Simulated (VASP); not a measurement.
# PtS2 (P-3m1) in VASP: notebook

The runs below take PtS2 through single point, with LDA, PBEsol.

All numbers are computed with VASP 6.6.1; they aren't measurements. Logs are shortened: lines on timing, memory, paths and dates and some standing lists are left out, and cuts for length are marked.

## Step 1: The cell of the first run

Symmetry: P-3m1, No. 164, trigonal system. The conventional cell has a = 3.553 Å, b = 3.553 Å, c = 5.123 Å, α = 90.00°, β = 90.00°, γ = 120.00°. Pt (site symmetry -3m) has 6 S at 2.39 Å within 3.2 Å. Within 3.2 Å of S (site symmetry 3m) lie 3 Pt at 2.39 Å and 3 S at 3.20 Å.

## Step 2: Single point, LDA

The input, INCAR:

```
SYSTEM = PtS2
  ALGO = Normal
  EDIFF = 1E-6
  ENCUT = 500
  GGA = CA
  GGA_COMPAT = .FALSE.
  ISIF = 2
  ISMEAR = 0
  LASPH = .TRUE.
  LCHARG = .FALSE.
  LREAL = .FALSE.
  LWAVE = .FALSE.
  NBANDS = 18
  NELM = 120
  PREC = Accurate
  SIGMA = 0.01
```

The input, KPOINTS:

```
k-points
0
G
  6 6 4
  0 0 0
```

The input, POSCAR:

```
PtS2
1.0
    3.5526240934      0.0000000000      0.0000000000
   -1.7763120467      3.0766627150      0.0000000000
    0.0000000000      0.0000000000      5.1228306371
Pt S
1 2
Direct
    0.0000000000      0.0000000000      0.0000000000
    0.3333333333      0.6666666667      0.2392542165
    0.6666666667      0.3333333333      0.7607457835
```

Potentials or basis: VASP PAW LDA potentials, release 64 (Pt, S).

Run with:

```
$ cat potpaw_LDA.64/Pt/POTCAR potpaw_LDA.64/S/POTCAR > POTCAR
$ mpirun -np 1 vasp_std > vasp.out
```

OUTCAR:

```text
SYSTEM = PtS2
   EDIFF = 1E-6
   ENCUT = 500
   GGA = CA
   ISIF = 2
   ISMEAR = 0
   LASPH = .TRUE.
   LREAL = .FALSE.
   NELM = 120
   PREC = Accurate

 ion  position               nearest neighbor table
   1  0.000  0.000  0.000-   2 2.39   3 2.39   3 2.39   2 2.39   3 2.39   2 2.39
   2  0.333  0.667  0.239-   1 2.39   1 2.39   1 2.39
   3  0.667  0.333  0.761-   1 2.39   1 2.39   1 2.39

  LATTYP: Found a hexagonal cell.
 ALAT       =     3.5526240934
 C/A-ratio  =     1.4419849954

  Lattice vectors:

 A1 = (   3.5526240934,   0.0000000000,   0.0000000000)
 A2 = (  -1.7763120467,   3.0766627150,   0.0000000000)
 A3 = (   0.0000000000,   0.0000000000,   5.1228306371)

Analysis of symmetry for initial positions (statically):
=====================================================================
 Subroutine PRICEL returns:
 Original cell was already a primitive cell.

 Routine SETGRP: Setting up the symmetry group for a
 hexagonal supercell.

 Subroutine GETGRP returns: Found 12 space group operations
 (whereof 12 operations were pure point group operations)
 out of a pool of 24 trial point group operations.

The static configuration has the point symmetry D_3d.

Analysis of symmetry for dynamics (positions and initial velocities):
=====================================================================
 Subroutine PRICEL returns:
 Original cell was already a primitive cell.

 Routine SETGRP: Setting up the symmetry group for a
 hexagonal supercell.

 Subroutine GETGRP returns: Found 12 space group operations
 (whereof 12 operations were pure point group operations)
 out of a pool of 24 trial point group operations.

The dynamic configuration has the point symmetry D_3d.

 Subroutine INISYM returns: Found 12 space group operations
 (whereof 12 operations are pure point group operations),
 and found     1 'primitive' translations

----------------------------------------------------------------------------------------

                                     Primitive cell

  volume of cell :      55.9937

  direct lattice vectors                    reciprocal lattice vectors
     3.552624093  0.000000000  0.000000000     0.281482075  0.162513752  0.000000000
    -1.776312047  3.076662715  0.000000000     0.000000000  0.325027503  0.000000000
     0.000000000  0.000000000  5.122830637     0.000000000  0.000000000  0.195204579

  length of vectors
     3.552624093  3.552624093  5.122830637     0.325027503  0.325027503  0.195204579

  position of ions in fractional coordinates (direct lattice)
     0.000000000  0.000000000  0.000000000
     0.333333333  0.666666667  0.239254217
     0.666666667  0.333333333  0.760745783

  ion indices of the primitive-cell ions
   primitive index   ion index
                 1           1
                 2           2
                 3           3

----------------------------------------------------------------------------------------

 KPOINTS: k-points

Automatic generation of k-mesh.
 Grid dimensions read from file:
 generate k-points for:    6    6    4

 Generating k-lattice:

  Cartesian coordinates                     Fractional coordinates (reciprocal lattice)
     0.046913679  0.027085625  0.000000000     0.166666667  0.000000000  0.000000000
     0.000000000  0.054171251  0.000000000     0.000000000  0.166666667  0.000000000
     0.000000000  0.000000000  0.048801145     0.000000000  0.000000000  0.250000000

  Length of vectors
     0.054171251  0.054171251  0.048801145

  Shift w.r.t. Gamma in fractional coordinates (k-lattice)
     0.000000000  0.000000000  0.000000000

 Subroutine IBZKPT returns following result:
 ===========================================

 Found     24 irreducible k-points:

 Following reciprocal coordinates:
            Coordinates               Weight
  0.000000  0.000000  0.000000      1.000000
  0.166667  0.000000  0.000000      6.000000
  0.333333 -0.000000  0.000000      6.000000
  0.500000 -0.000000  0.000000      3.000000
  0.166667  0.166667  0.000000      6.000000
  0.333333  0.166667  0.000000     12.000000
[... 16 lines left out ...]
  0.333333  0.166667  0.500000     12.000000
  0.333333  0.333333  0.500000      2.000000
   k-points           NKPTS =     24   k-points in BZ     NKDIM =     24   number of bands    NBANDS=     18
   number of dos      NEDOS =    301   number of ions     NIONS =      3
   total plane-waves  NPLWV =  31360
   dimension x,y,z NGX =    28 NGY =   28 NGZ =   40
   dimension x,y,z NGXF=    56 NGYF=   56 NGZF=   80
   ions per type =               1   2
   NGX,Y,Z   is equivalent  to a cutoff of  13.10, 13.10, 12.98 a.u.
   NGXF,Y,Z  is equivalent  to a cutoff of  26.21, 26.21, 25.96 a.u.
 SYSTEM =  PtS2
   PREC   = accura    normal or accurate (medium, high low for compatibility)
   ISTART =      0    job   : 0-new  1-cont  2-samecut
   ICHARG =      2    charge: 1-file 2-atom 10-const
   ISPIN  =      1    spin polarized calculation?
   LNONCOLLINEAR =      F non collinear calculations
   LSORBIT =      F    spin-orbit coupling
   LASPH  =      T    aspherical Exc in radial PAW
   ENCUT  =  500.0 eV  36.75 Ry    6.06 a.u.   6.48  6.48  9.34*2*pi/ulx,y,z
   NELM   =    120;   NELMIN=  2; NELMDL= -5     # of ELM steps
   EDIFF  = 0.1E-05   stopping-criterion for ELM
   LREAL  =      F    real-space projection
   EDIFFG = 0.1E-04   stopping-criterion for IOM
   NSW    =      0    number of steps for IOM
   IBRION =     -1    ionic relax: 0-MD 1-quasi-New 2-CG
   NFREE  =      0    steps in history (QN), initial steepest desc. (CG)
   ISIF   =      2    stress and relaxation
   ISYM   =      2    0-nonsym 1-usesym 2-fastsym
   POTIM  = 0.5000    time-step for ionic-motion
   TEBEG  =    0.0;   TEEND  =   0.0 temperature during run
   PSTRESS=    0.0 pullay stress
   NELECT =      22.0000    total number of electrons
   NUPDOWN=      -1.0000    fix difference up-down
   EMIN   =  10.00;   EMAX   =-10.00  energy-range for DOS
   EFERMI =   0.00;   METHOD = LEGACY
   ISMEAR =     0;   SIGMA  =   0.01  broadening in eV -4-tet -1-fermi 0-gaus
   EFERMI_NEDOS =   21; number of points for ismear=-14 and -15
   IALGO  =     38    algorithm
   IMIX   =      4    mixing-type and parameters
     AMIX     =   0.40;   BMIX     =  1.00
     AMIX_MAG =   1.60;   BMIX_MAG =  1.00
  volume/ion in A,a.u.               =      18.66       125.95
  Fermi-wavevector in a.u.,A,eV,Ry     =   1.199046  2.265869 19.561265  1.437712
  Thomas-Fermi vector in A             =   2.334919
   LORBIT       =      0    0 simple, 1 ext, 2 COOP (PROOUT), +10 PAW based schemes
   GGA     = CA    functional components
   LHFCALC =     F    Hartree Fock is set to
   AEXX    =    0.0000 exact exchange contribution
   IVDW    =     0    specifies the selected vdW correction
   LEPSILON=     F    determine dielectric tensor
   LRPA    =     F    only Hartree local field effects (RPA)
 non-spin polarized calculation
 Gauss-broadening in eV      SIGMA  =   0.01
  energy-cutoff  :      500.00
  volume of cell :       55.99
 maximum number of plane-waves:      1459
 NGX is ok and might be reduce to    28

 number of electron      21.9999996 magnetization

 Free energy of the ion-electron system (eV)
  ---------------------------------------------------
  ext. energy  EPLUGINS =         0.00000000
  ---------------------------------------------------
  free energy    TOTEN  =       -18.14489275 eV

  energy without entropy =      -18.14489275  energy(sigma->0) =      -18.14489275

 E-fermi :   6.4133     XC(G=0): -10.8495

 val. band max:        6.2993951019   @ k =   0.0000   0.1667   0.2500
 cond. band min:       7.0350821089   @ k =   0.0000   0.3333   0.2500
 fundamental gap:      0.7356870070
 Fermi energy:         6.4132689833

 k-point     1 :       0.0000    0.0000    0.0000
  band No.  band energies     occupation
      1      -8.7914      2.00000
      2      -5.9335      2.00000
      3      -0.5326      2.00000
      4      -0.2037      2.00000
      5      -0.2037      2.00000
      6       2.5564      2.00000
[... 10 lines left out ...]
     17      14.2978      0.00000
     18      18.5592      0.00000

 k-point     2 :       0.1667    0.0000    0.0000
  band No.  band energies     occupation
      1      -8.4452      2.00000
      2      -6.0870      2.00000
      3      -0.1896      2.00000
      4       0.0045      2.00000
      5       0.0480      2.00000
      6       1.9818      2.00000
[... 10 lines left out ...]
     17      15.2705      0.00000
     18      16.1075      0.00000

 k-point     3 :       0.3333   -0.0000    0.0000
  band No.  band energies     occupation
      1      -7.5817      2.00000
      2      -6.3982      2.00000
      3      -0.1178      2.00000
      4       0.3579      2.00000
      5       0.8442      2.00000
      6       1.0994      2.00000
[... 10 lines left out ...]
     17      15.0232      0.00000
     18      15.6629      0.00000

 k-point     4 :       0.5000   -0.0000    0.0000
  band No.  band energies     occupation
      1      -6.8915      2.00000
      2      -6.6771      2.00000
      3      -0.9255      2.00000
      4       0.4490      2.00000
      5       1.1840      2.00000
      6       2.1129      2.00000
[... 10 lines left out ...]
     17      14.4220      0.00000
     18      17.3993      0.00000

 k-point     5 :       0.1667    0.1667    0.0000
  band No.  band energies     occupation
      1      -7.8335      2.00000
      2      -6.3093      2.00000
      3       0.1709      2.00000
      4       0.3534      2.00000
      5       0.4954      2.00000
      6       1.3465      2.00000
[... 10 lines left out ...]
     17      14.9720      0.00000
     18      15.5746      0.00000

 k-point     6 :       0.3333    0.1667    0.0000
  band No.  band energies     occupation
      1      -7.0021      2.00000
      2      -6.5632      2.00000
      3      -0.4537      2.00000
      4       0.3075      2.00000
      5       1.0841      2.00000
      6       1.5420      2.00000
[... 10 lines left out ...]
     17      15.6290      0.00000
     18      16.0322      0.00000

 k-point     7 :       0.3333    0.3333    0.0000
  band No.  band energies     occupation
      1      -6.6500      2.00000
      2      -6.6500      2.00000
      3      -0.2099      2.00000
      4       0.2488      2.00000
      5       0.2488      2.00000
      6       1.8567      2.00000
[... 10 lines left out ...]
     17      15.4865      0.00000
     18      16.8921      0.00000

 k-point     8 :       0.0000    0.0000    0.2500
  band No.  band energies     occupation
      1      -8.6344      2.00000
      2      -6.3178      2.00000
      3      -0.1921      2.00000
      4      -0.1921      2.00000
      5       0.0863      2.00000
      6       2.5456      2.00000
[... 10 lines left out ...]
     17      14.1769      0.00000
     18      17.0872      0.00000
[... 229 lines left out ...]
     17      15.1300      0.00000
     18      15.1603      0.00000

 k-point    20 :       0.3333   -0.0000    0.5000
  band No.  band energies     occupation
      1      -7.3117      2.00000
      2      -6.6974      2.00000
      3      -0.4615      2.00000
      4       0.2948      2.00000
      5       0.3890      2.00000
      6       1.8458      2.00000
[... 10 lines left out ...]
     17      16.3853      0.00000
     18      16.6897      0.00000

 k-point    21 :       0.5000   -0.0000    0.5000
  band No.  band energies     occupation
      1      -7.0132      2.00000
      2      -6.4631      2.00000
      3      -1.1531      2.00000
      4       0.3354      2.00000
      5       1.0045      2.00000
      6       1.5048      2.00000
[... 10 lines left out ...]
     17      16.5362      0.00000
     18      16.6475      0.00000

 k-point    22 :       0.1667    0.1667    0.5000
  band No.  band energies     occupation
      1      -7.5062      2.00000
      2      -6.7350      2.00000
      3      -0.2800      2.00000
      4       0.0905      2.00000
      5       0.9977      2.00000
      6       1.6301      2.00000
[... 10 lines left out ...]
     17      15.1330      0.00000
     18      15.4857      0.00000

 k-point    23 :       0.3333    0.1667    0.5000
  band No.  band energies     occupation
      1      -6.9032      2.00000
      2      -6.6186      2.00000
      3      -0.6363      2.00000
      4       0.1166      2.00000
      5       0.9543      2.00000
      6       1.7936      2.00000
[... 10 lines left out ...]
     17      15.1552      0.00000
     18      16.5029      0.00000

 k-point    24 :       0.3333    0.3333    0.5000
  band No.  band energies     occupation
      1      -6.6358      2.00000
      2      -6.6358      2.00000
      3       0.0630      2.00000
      4       0.0630      2.00000
      5       0.2019      2.00000
      6       2.0305      2.00000
[... 10 lines left out ...]
     17      14.0697      0.00000
     18      16.7682      0.00000

------------------------ aborting loop because EDIFF is reached ----------------------------------------

  FORCE on cell =-STRESS in cart. coord.  units (eV):
  Direction    XX          YY          ZZ          XY          YZ          ZX
  --------------------------------------------------------------------------------------
  -------------------------------------------------------------------------------------
  Total       -1.3377404     -1.3377404     -1.5617597      0.0000000     -0.0000000     -0.0000000
  in kB      -38.2774751    -38.2774751    -44.6874593      0.0000000     -0.0000000     -0.0000000
  external PRESSURE =     -40.4141365 kB  Pullay stress =       0.0000000 kB

 VOLUME and BASIS-vectors are now :
 -----------------------------------------------------------------------------
  energy-cutoff  :      500.00
  volume of cell :       55.99
      direct lattice vectors                 reciprocal lattice vectors
     3.552624093  0.000000000  0.000000000     0.281482075  0.162513752  0.000000000
    -1.776312047  3.076662715  0.000000000     0.000000000  0.325027503  0.000000000
     0.000000000  0.000000000  5.122830637     0.000000000  0.000000000  0.195204579

 POSITION                                       TOTAL-FORCE (eV/Angst)
 -----------------------------------------------------------------------------------
      0.00000      0.00000      0.00000        -0.000000      0.000000      0.000000
     -0.00000      2.05111      1.22566        -0.000000     -0.000000     -0.338224
      1.77631      1.02555      3.89717         0.000000      0.000000      0.338224
 -----------------------------------------------------------------------------------
    total drift:                               -0.000000      0.000000      0.000000

  FREE ENERGIE OF THE ION-ELECTRON SYSTEM (eV)
  ---------------------------------------------------
  free  energy   TOTEN  =       -18.1448927528 eV

  energy  without entropy=      -18.1448927528  energy(sigma->0) =      -18.14489275
```

Run time: 24 s. Hardware: 1 thread of Intel Xeon 8481C, shared host; peak memory 0.17 GiB.

What came out:

```
Free energy            : -18.1449 eV
Pressure               : -4.0 GPa
Largest force          : 0.338 eV/Å
Band gap on the k mesh : 0.74 eV (least direct gap 1.33 eV)
```

Forces in eV/Å, atoms in the order of the input:
```
Pt   0.000  0.000  0.000
S    0.000  0.000 -0.338
S    0.000  0.000  0.338
```

Caveat: the cell stands under tension; spin-orbit coupling is left out, which moves the levels of the heavy elements. A k mesh can miss the band edges.

## Step 3: Single point, PBEsol

The input, INCAR:

```
SYSTEM = PtS2
  PREC = Accurate
  ENCUT = 500
  EDIFF = 1E-6
  ISMEAR = 0
  SIGMA = 0.01
  LREAL = .FALSE.
  LASPH = .TRUE.
  NELM = 120
  ALGO = Normal
  ISIF = 2
  LWAVE = .FALSE.
  LCHARG = .FALSE.
  GGA = PS
  NBANDS = 18
  ISYM = 0
  GGA_COMPAT = .FALSE.
```

The input, KPOINTS:

```
Automatic mesh
0
G
  6 6 4
  0 0 0
```

POSCAR is that of step 2.

Potentials or basis: VASP PAW PBE potentials, release 64 (Pt, S).

Run with:

```
$ cat potpaw_PBE.64/Pt/POTCAR potpaw_PBE.64/S/POTCAR > POTCAR
$ mpirun -np 1 vasp_std > vasp.out
```

Run time: 27 s. Hardware: 1 thread of Intel Xeon 8481C, shared host; peak memory 0.22 GiB.

Results (log left out):

* Free energy: -16.9856 eV
* Pressure: -1.6 GPa
* Largest force: 0.231 eV/Å
* Band gap on the k mesh: 0.79 eV (least direct gap 1.36 eV)

Forces on the atoms (eV/Å):
```
Pt   0.000  0.000  0.000
S    0.000  0.000 -0.231
S    0.000  0.000  0.231
```

Stress tensor (GPa, compression positive):
```
-1.37  0.00  0.00
 0.00 -1.37  0.00
 0.00  0.00 -2.08
```

Levels at points of the mesh, in eV from the valence-band top:
```
           k point  band 8  band 9  band 10  band 11  band 12  band 13  band 14  band 15
(0.00, 0.00, 0.00)   -1.98   -1.01    -1.01     0.00     2.13     2.13     4.64     5.28
(0.50, 0.00, 0.00)   -3.10   -3.02    -2.92    -2.41     1.53     2.58     5.38     6.35
(0.00, 0.50, 0.00)   -3.10   -3.02    -2.92    -2.41     1.53     2.58     5.38     6.35
(0.50, 0.50, 0.00)   -3.10   -3.02    -2.92    -2.41     1.53     2.58     5.38     6.35
(0.00, 0.00, 0.50)   -2.61   -1.24    -1.24    -1.09     2.65     2.65     5.45     6.98
(0.50, 0.00, 0.50)   -3.03   -2.71    -2.66    -1.41     1.75     2.22     5.01     5.34
(0.00, 0.50, 0.50)   -3.03   -2.71    -2.66    -1.41     1.75     2.22     5.01     5.34
(0.50, 0.50, 0.50)   -3.03   -2.71    -2.66    -1.41     1.75     2.22     5.01     5.34
```

Caveat: the PAW data sets were made with another functional, which shifts forces and pressure a little; spin-orbit coupling is left out, which moves the levels of the heavy elements. A k mesh can miss the band edges.
